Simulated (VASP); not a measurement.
# Si3Ge3N8 (Pm) in VASP: single point with PBE

Aim: the single point of Si3Ge3N8 with PBE.

Everything below comes from runs of VASP 6.6.1. Logs are shortened: lines on timing, memory, paths and dates and some standing lists are left out, and cuts for length are marked.

## 1. The cell of the first run

It takes space group Pm (No. 6, monoclinic). Conventional cell: a = 7.809 Å, b = 2.992 Å, c = 7.835 Å, α = 90.00°, β = 119.88°, γ = 90.00°. Within 2.3 Å of Si (site symmetry m) lie 4 N at 1.73 to 1.78 Å. Si (site symmetry m) has 4 N at 1.74 to 1.78 Å within 2.3 Å. Si (site symmetry m) has 4 N at 1.74 to 1.77 Å within 2.3 Å. Ge (site symmetry m) has 4 N at 1.81 to 1.83 Å within 2.4 Å. Within 2.4 Å of Ge (site symmetry m) lie 4 N at 1.80 to 1.82 Å. Ge (site symmetry m) has 4 N at 1.80 to 1.85 Å within 2.4 Å. Within 2.3 Å of N (site symmetry m) lie 2 Si at 1.74 Å and 1 Ge at 1.82 Å. Within 2.3 Å of N (site symmetry m) lie 1 Si at 1.74 Å and 2 Ge at 1.82 to 1.83 Å.

## 2. Single point, PBE

INCAR

```
SYSTEM = Si3Ge3N8
PREC = Accurate
ENCUT = 520
EDIFF = 1E-6
ISMEAR = -1
SIGMA = 0.02
LREAL = .FALSE.
LASPH = .TRUE.
NELM = 80
ALGO = Normal
ISIF = 2
LWAVE = .FALSE.
LCHARG = .TRUE.
GGA = PE
LELF = .TRUE.
LVHAR = .TRUE.
NBANDS = 60
```

KPOINTS

```
regular mesh
0
G
  4 8 4
  0 0 0
```

POSCAR

```
Si3Ge3N8
1.0
    7.8346660087      0.0000000000     -0.0158661128
    0.0000000000      2.9924985948      0.0000000000
   -3.9310754419      0.0000000000      6.7789435678
Si Ge N
3 3 8
Direct
    0.5943617098      0.5000000000      0.8294587466
    0.8272751922      0.0000000000      0.2297734864
    0.2291583778      0.5000000000      0.4067722915
    0.7652077216      0.0000000000      0.5953434930
    0.1759837114      0.5000000000      0.7624093264
    0.4044069793      0.0000000000      0.1763548815
    0.3417831691      0.5000000000      0.6632128064
    0.6730836965      0.0000000000      0.3300715627
    0.6992418834      0.5000000000      0.6809264420
    0.6683606389      0.0000000000      0.9707313222
    0.0291941515      0.0000000000      0.6911784236
    0.9692925532      0.5000000000      0.2969987481
    0.2953841051      0.0000000000      0.3377524294
    0.3272661102      0.5000000000      0.0290160403
```

Potentials or basis: VASP PAW PBE potentials, release 64 (Si, Ge_d, N).

Run with:

```console
$ cat potpaw_PBE.64/Si/POTCAR potpaw_PBE.64/Ge_d/POTCAR potpaw_PBE.64/N/POTCAR > POTCAR
$ mpirun -np 1 vasp_std > vasp.out
```

OUTCAR:

```text
SYSTEM = Si3Ge3N8
   PREC = Accurate
   ENCUT = 520
   EDIFF = 1E-6
   ISMEAR = -1
   LREAL = .FALSE.
   LASPH = .TRUE.
   NELM = 80
   ISIF = 2
   GGA = PE

 ion  position               nearest neighbor table
   1  0.594  0.500  0.829-   9 1.73   7 1.74  10 1.78  10 1.78   3 3.10   2 3.11   2 3.11
   2  0.827  0.000  0.230-   8 1.74  10 1.77  12 1.78  12 1.78   1 3.11   1 3.11   3 3.11   3 3.11

   3  0.229  0.500  0.407-   7 1.74  13 1.76  13 1.76  12 1.77   5 3.02   1 3.10   2 3.11   2 3.11

   4  0.765  0.000  0.595-  11 1.81   9 1.82   9 1.82   8 1.83
   5  0.176  0.500  0.762-  11 1.80  11 1.80  14 1.81   7 1.82   3 3.02
   6  0.404  0.000  0.176-  14 1.80  14 1.80   8 1.82  13 1.85
   7  0.342  0.500  0.663-   1 1.74   3 1.74   5 1.82
   8  0.673  0.000  0.330-   2 1.74   6 1.82   4 1.83
   9  0.699  0.500  0.681-   1 1.73   4 1.82   4 1.82
  10  0.668  0.000  0.971-   2 1.77   1 1.78   1 1.78
  11  0.029  0.000  0.691-   5 1.80   5 1.80   4 1.81
  12  0.969  0.500  0.297-   3 1.77   2 1.78   2 1.78
  13  0.295  0.000  0.338-   3 1.76   3 1.76   6 1.85
  14  0.327  0.500  0.029-   6 1.80   6 1.80   5 1.81

  LATTYP: Found a simple monoclinic cell.
 ALAT       =     7.8087922226
 B/A-ratio  =     0.3832216954
 C/A-ratio  =     1.0033154745
 COS(beta)  =    -0.4981418968

  Lattice vectors:

 A1 = (   3.9035905668,   0.0000000000,   6.7630774550)
 A2 = (   0.0000000000,   2.9924985948,   0.0000000000)
 A3 = (  -7.8346660087,   0.0000000000,   0.0158661128)

Analysis of symmetry for initial positions (statically):
=====================================================================
 Subroutine PRICEL returns:
 Original cell was already a primitive cell.

 Routine SETGRP: Setting up the symmetry group for a
 simple monoclinic supercell.

 Subroutine GETGRP returns: Found  2 space group operations
 (whereof  2 operations were pure point group operations)
 out of a pool of  4 trial point group operations.

The static configuration has the point symmetry C_1h.

Analysis of symmetry for dynamics (positions and initial velocities):
=====================================================================
 Subroutine PRICEL returns:
 Original cell was already a primitive cell.

 Routine SETGRP: Setting up the symmetry group for a
 simple monoclinic supercell.

[... 139 lines left out ...]
   NELECT =      94.0000    total number of electrons
   NUPDOWN=      -1.0000    fix difference up-down
   EMIN   =  10.00;   EMAX   =-10.00  energy-range for DOS
   EFERMI =   0.00;   METHOD = LEGACY
   ISMEAR =    -1;   SIGMA  =   0.02  broadening in eV -4-tet -1-fermi 0-gaus
   EFERMI_NEDOS =   21; number of points for ismear=-14 and -15
   IALGO  =     38    algorithm
   IMIX   =      4    mixing-type and parameters
     AMIX     =   0.40;   BMIX     =  1.00
     AMIX_MAG =   1.60;   BMIX_MAG =  1.00
  volume/ion in A,a.u.               =      11.34        76.52
  Fermi-wavevector in a.u.,A,eV,Ry     =   1.374724  2.597851 25.713175  1.889865
  Thomas-Fermi vector in A             =   2.500124
   LORBIT       =      0    0 simple, 1 ext, 2 COOP (PROOUT), +10 PAW based schemes
   GGA     = PE    functional components
   LHFCALC =     F    Hartree Fock is set to
   AEXX    =    0.0000 exact exchange contribution
   IVDW    =     0    specifies the selected vdW correction
   LEPSILON=     F    determine dielectric tensor
   LRPA    =     F    only Hartree local field effects (RPA)
 non-spin polarized calculation
  energy-cutoff  :      520.00
  volume of cell :      158.75
 maximum number of plane-waves:      4325
 NGX is ok and might be reduce to    60
   NGX = 29   NGY = 11   NGZ = 29

 number of electron      94.0000003 magnetization

 Free energy of the ion-electron system (eV)
  ---------------------------------------------------
  ext. energy  EPLUGINS =         0.00000000
  ---------------------------------------------------
  free energy    TOTEN  =      -103.90947241 eV

  energy without entropy =     -103.90947241  energy(sigma->0) =     -103.90947241

 E-fermi :   6.3390     XC(G=0): -10.8574

 val. band max:        5.8778526094   @ k =   0.0000   0.1250   0.0000
 cond. band min:       9.2778152089   @ k =   0.0000   0.0000   0.0000
 fundamental gap:      3.3999625995
 Fermi energy:         6.3389548892

 k-point     1 :       0.0000    0.0000    0.0000
  band No.  band energies     occupation
      1     -18.5587      2.00000
      2     -18.5100      2.00000
      3     -18.4736      2.00000
      4     -18.4221      2.00000
      5     -18.3946      2.00000
      6     -18.3800      2.00000
[... 1477 lines left out ...]
     58      13.5965      0.00000
     59      13.7063      0.00000

 [... further k-points ...]

 [bands above 59 left out]

------------------------ aborting loop because EDIFF is reached ----------------------------------------

  FORCE on cell =-STRESS in cart. coord.  units (eV):
  Direction    XX          YY          ZZ          XY          YZ          ZX
  --------------------------------------------------------------------------------------
  -------------------------------------------------------------------------------------
  Total        5.4268849      5.7106902      5.3831487      0.0000000      0.0000000     -0.0283942
  in kB       54.7715522     57.6358941     54.3301392      0.0000000      0.0000000     -0.2865726
  external PRESSURE =      55.5791952 kB  Pullay stress =       0.0000000 kB

 VOLUME and BASIS-vectors are now :
 -----------------------------------------------------------------------------
  energy-cutoff  :      520.00
  volume of cell :      158.75
      direct lattice vectors                 reciprocal lattice vectors
     7.834666009  0.000000000 -0.015866113     0.127787928  0.000000000  0.074103580
     0.000000000  2.992498595  0.000000000     0.000000000  0.334168912  0.000000000
    -3.931075442  0.000000000  6.778943568     0.000299088  0.000000000  0.147689050

 POSITION                                       TOTAL-FORCE (eV/Angst)
 -----------------------------------------------------------------------------------
      1.39596      1.49625      5.61342        -0.034975      0.000000      0.074985
      5.57817      0.00000      1.54450         0.039689      0.000000      0.040010
      0.19633      1.49625      2.75385         0.020306      0.000000     -0.019322
      3.65481      0.00000      4.02366        -0.076161      0.000000     -0.000412
     -1.61831      1.49625      5.16554        -0.012978      0.000000     -0.027203
      2.47513      0.00000      1.18908        -0.006335      0.000000     -0.025190
      0.07062      1.49625      4.49046         0.094115      0.000000     -0.036663
      3.97585      0.00000      2.22686         0.098380      0.000000     -0.037671
      2.80155      1.49625      4.60487        -0.093273      0.000000      0.083304
      1.42036      0.00000      6.56993         0.010365      0.000000      0.022327
     -2.48835      0.00000      4.68500        -0.027583      0.000000     -0.055505
      6.42656      1.49625      1.99796         0.031569      0.000000     -0.008470
      0.98651      0.00000      2.28492        -0.044842      0.000000      0.033788
      2.44996      1.49625      0.19151         0.001724      0.000000     -0.043979
 -----------------------------------------------------------------------------------
    total drift:                               -0.000002     -0.000000      0.000035

  FREE ENERGIE OF THE ION-ELECTRON SYSTEM (eV)
  ---------------------------------------------------
  free  energy   TOTEN  =      -103.9094724135 eV

  energy  without entropy=     -103.9094724135  energy(sigma->0) =     -103.90947241
```

OSZICAR:

```text
N       E                     dE             d eps       ncg     rms          rms(c)
DAV:   1     0.127371658425E+04    0.12737E+04   -0.41317E+04  8424   0.335E+03
DAV:   2     0.178635643577E+03   -0.10951E+04   -0.10169E+04  6256   0.104E+03
DAV:   3    -0.973405088686E+02   -0.27598E+03   -0.26651E+03  6868   0.258E+02
DAV:   4    -0.119764989125E+03   -0.22424E+02   -0.22223E+02  7504   0.896E+01
DAV:   5    -0.120539336765E+03   -0.77435E+00   -0.77131E+00  7696   0.162E+01    0.264E+01
DAV:   6    -0.103829412365E+03    0.16710E+02   -0.56455E+01  9688   0.539E+01    0.105E+01
DAV:   7    -0.103959135835E+03   -0.12972E+00   -0.50889E+00  7080   0.935E+00    0.592E+00
DAV:   8    -0.103912514084E+03    0.46622E-01   -0.37821E-01  9148   0.608E+00    0.155E+00
DAV:   9    -0.103906702207E+03    0.58119E-02   -0.83967E-02  9584   0.230E+00    0.327E-01
DAV:  10    -0.103908516587E+03   -0.18144E-02   -0.77347E-03  7460   0.598E-01    0.183E-01
DAV:  11    -0.103909367394E+03   -0.85081E-03   -0.13599E-03  7080   0.348E-01    0.536E-02
DAV:  12    -0.103909431495E+03   -0.64100E-04   -0.10215E-04  8244   0.136E-01    0.212E-02
DAV:  13    -0.103909464353E+03   -0.32858E-04   -0.63951E-05  7080   0.564E-02    0.867E-03
DAV:  14    -0.103909470049E+03   -0.56960E-05   -0.83069E-06  6844   0.292E-02    0.364E-03
DAV:  15    -0.103909472096E+03   -0.20475E-05   -0.33869E-06  5280   0.133E-02    0.235E-03
DAV:  16    -0.103909472413E+03   -0.31733E-06   -0.93945E-07  4908   0.748E-03
   1 F= -.10390947E+03 E0= -.10390947E+03  d E =-.199059E-11
```

Wall time 11 min (1 thread of Intel Xeon 8259CL, shared host); peak memory 0.47 GiB.

Results:

| Property | Result |
| --- | --- |
| Free energy | -103.9095 eV |
| Pressure | 5.6 GPa |
| Largest force | 0.125 eV/Å |
| Band gap on the k mesh | 3.40 eV (least direct gap 3.45 eV) |

Forces on the atoms (eV/Å):
```
Si  -0.035  0.000  0.075
Si   0.040  0.000  0.040
Si   0.020  0.000 -0.019
Ge  -0.076  0.000  0.000
Ge  -0.013  0.000 -0.027
Ge  -0.006  0.000 -0.025
N    0.094  0.000 -0.037
N    0.098  0.000 -0.038
N   -0.093  0.000  0.083
N    0.010  0.000  0.022
N   -0.028  0.000 -0.056
N    0.032  0.000 -0.008
N   -0.045  0.000  0.034
N    0.002  0.000 -0.044
```

Stress tensor (GPa, compression positive):
```
 5.48  0.00 -0.03
 0.00  5.76  0.00
-0.03  0.00  5.43
```

Levels at points of the mesh, in eV from the valence-band top:
```tsv
k point	band 44	band 45	band 46	band 47	band 48	band 49	band 50	band 51
(0.00, 0.00, 0.00)	-0.79	-0.40	-0.34	-0.05	3.40	4.04	4.24	4.43
(0.50, 0.00, 0.00)	-1.18	-0.63	-0.23	-0.08	3.97	4.40	4.48	4.51
(0.00, 0.50, 0.00)	-1.34	-1.28	-1.16	-1.14	4.41	4.53	4.62	4.76
(0.50, 0.50, 0.00)	-1.32	-1.15	-0.99	-0.86	4.26	4.53	5.32	5.75
(0.00, 0.00, 0.50)	-1.21	-0.60	-0.25	-0.07	3.92	4.31	4.51	4.68
(0.50, 0.00, 0.50)	-1.26	-0.52	-0.23	-0.09	3.88	4.34	4.61	4.64
(0.00, 0.50, 0.50)	-1.27	-1.20	-0.94	-0.85	4.20	4.58	5.24	5.61
(0.50, 0.50, 0.50)	-1.33	-1.20	-0.92	-0.89	4.35	4.48	5.15	5.69
```

Caveat: the cell stands under pressure. A k mesh can miss the band edges.
